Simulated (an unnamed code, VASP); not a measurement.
# Sb2C3: VASP beside the unnamed code

```
Sb C
1.0
     0.00000    4.06280    6.16479
     3.79690    0.00000    6.16479
     3.79690    4.06280    0.00000
Sb C
4 6
Direct
  0.71800 0.28200 0.71800
  0.28200 0.71800 0.28200
  0.25000 0.25000 0.25000
  0.75000 0.75000 0.75000
  0.71970 0.13330 0.28030
  0.86670 0.28030 0.13330
  0.28030 0.86670 0.71970
  0.13330 0.71970 0.86670
  0.85190 0.85190 0.14810
  0.14810 0.14810 0.85190
```

Alike in both runs: task single point; functional PBE; k mesh 4 × 4 × 4; occupations gaussian, width 0.1 eV; no spin polarisation.

|  | VASP | unnamed code |
| --- | --- | --- |
| version | VASP 6.6.1 | unnamed code |
| potentials or method | VASP PAW PBE potentials, release 64 (Sb, C) | scalar-relativistic, plane waves, PAW |
| plane-wave cutoff (eV) | 520 | 420 |
| valence electrons in the cell | 44 | 84 |

VASP gave:

```
gap on the k mesh at the Fermi level (eV)                     : none
pressure (GPa)                                                : -19.8
traceless stress, the component that is largest in VASP (GPa) : 8.22
rms of the force components (eV/Å)                            : 1.109
```

Which values does the unnamed code return?

gap on the k mesh at the Fermi level (eV): none; pressure (GPa): -19.6; traceless stress, the component that is largest in VASP (GPa): 8.29; rms of the force components (eV/Å): 1.111.

Atom by atom the forces differ by 0.004 eV/Å (rms over components). A gap of «none» marks a metal or a gap that the smearing closes. VASP's potentials hold 44 valence electrons a cell and the unnamed code's 84, so a difference there can come from the potentials and not from the codes.

Neither program's run includes spin-orbit coupling.

Time and hardware:

- unnamed code: 21 s of wall time on 1 thread of an Intel Xeon at 2.5 GHz (Skylake/Cascade Lake), started by `dft run input.yaml --threads 1 --pin off --max-ram 2560MiB --backend cpu --events-out ev --progress --plain --runs-dir out`.

Each run was timed once on a host shared with other jobs, which can slow it. A run may also have computed things that aren't shown. The unnamed code was a development build. These times show the scale of the cost.
